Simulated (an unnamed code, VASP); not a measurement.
**Rb3Ir in VASP and in the unnamed code**

```
CELL_PARAMETERS angstrom
5.36719 0.00000 0.00000
0.00000 5.36719 0.00000
0.00000 0.00000 5.36719
ATOMIC_POSITIONS crystal
Rb 0.00000 0.50000 0.50000
Rb 0.50000 0.00000 0.50000
Rb 0.50000 0.50000 0.00000
Ir 0.00000 0.00000 0.00000
```

Alike in both runs: functional PBE; k mesh 10 × 10 × 10; occupations gaussian, width 0.1 eV; no spin polarisation.

The unnamed code relaxed the structure, and its values are those at the end. VASP's run is a single point on that final structure, the one shown.

```csv
,VASP,unnamed code
version,VASP 6.6.1,unnamed code
potentials or method,"VASP PAW PBE potentials, release 64 (Rb_sv, Ir)","scalar-relativistic, plane waves, PAW"
plane-wave cutoff (eV),520,420
valence electrons in the cell,36,44
```

|  | VASP | unnamed code | unnamed code less VASP |
| --- | --- | --- | --- |
| gap on the k mesh at the Fermi level (eV) | none | none | - |
| pressure (GPa) | 0.0 | 0.0 | -0.03 |

A gap of «none» marks a metal or a gap that the smearing closes. VASP's potentials hold 36 valence electrons a cell and the unnamed code's 44, so a difference there can come from the potentials and not from the codes.

Neither program's run includes spin-orbit coupling.

Time and hardware:

|  | VASP | unnamed code |
| --- | --- | --- |
| wall time | not given | 63 s |
| run on | 1 core | 1 thread |
| processor | Intel Xeon 6975P-C (Granite Rapids) | Arm Neoverse V1 |
| launch command | `mpirun -np 1 vasp_std > vasp.out` | `dft run input.yaml --threads 1 --pin off --max-ram 2560MiB --backend cpu --events-out ev --progress --plain --runs-dir out` |

Each time is that of a single run on a shared host, so it is rough. The unnamed code's time covers its whole relaxation, of 5 steps. The unnamed code was a development build.
